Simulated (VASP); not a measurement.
Here is a VASP 6.6.1 calculation.

File INCAR:

```
PREC = Accurate
ENCUT = 500
EDIFF = 1E-6
ISMEAR = 0
SIGMA = 0.05
LREAL = False
LASPH = True
NELM = 200
ALGO = Normal
ISIF = 2
LWAVE = False
LCHARG = True
GGA = PE
LELF = True
LVHAR = True
NBANDS = 23
GGA_COMPAT = False
LMAXMIX = 6
```

File KPOINTS:

```
Automatic mesh
0
Gamma
  8 8 8
```

File POSCAR:

```
AcSi
1.0
    2.4158815196     -6.0027913986      0.0000000000
    2.4158815196      6.0027913986      0.0000000000
    0.0000000000      0.0000000000      4.1985760321
Ac Si
2 2
Direct
    0.8610199795      0.1389800205      0.2500000000
    0.1389800205      0.8610199795      0.7500000000
    0.5643468484      0.4356531516      0.2500000000
    0.4356531516      0.5643468484      0.7500000000
```

Potentials or basis: VASP PAW PBE potentials, release 64 (Ac, Si).

The run is started by

```bash
$ cat potpaw_PBE.64/Ac/POTCAR potpaw_PBE.64/Si/POTCAR > POTCAR
$ mpirun -np 1 vasp_std > vasp.out
```

Question: Predict the pressure.

Answer: -3.2 GPa.

Question: Estimate the band gap on the k mesh.

Answer: Zero (bands 15 and 16 overlap by 1.15 eV).

Forces on the atoms (eV/Å):
```
Ac   0.000  0.000  0.000
Ac   0.000  0.000  0.000
Si   0.000 -0.003  0.000
Si   0.000  0.003  0.000
```

Caveat: the cell stands under tension; spin-orbit coupling is left out, which moves the levels of the heavy elements.

Run time: the PBE single point behind this (4 atoms in its input) took 9.2 min of wall time on one MPI rank of AMD EPYC 7R13. The host was shared with other jobs, which can slow a run.
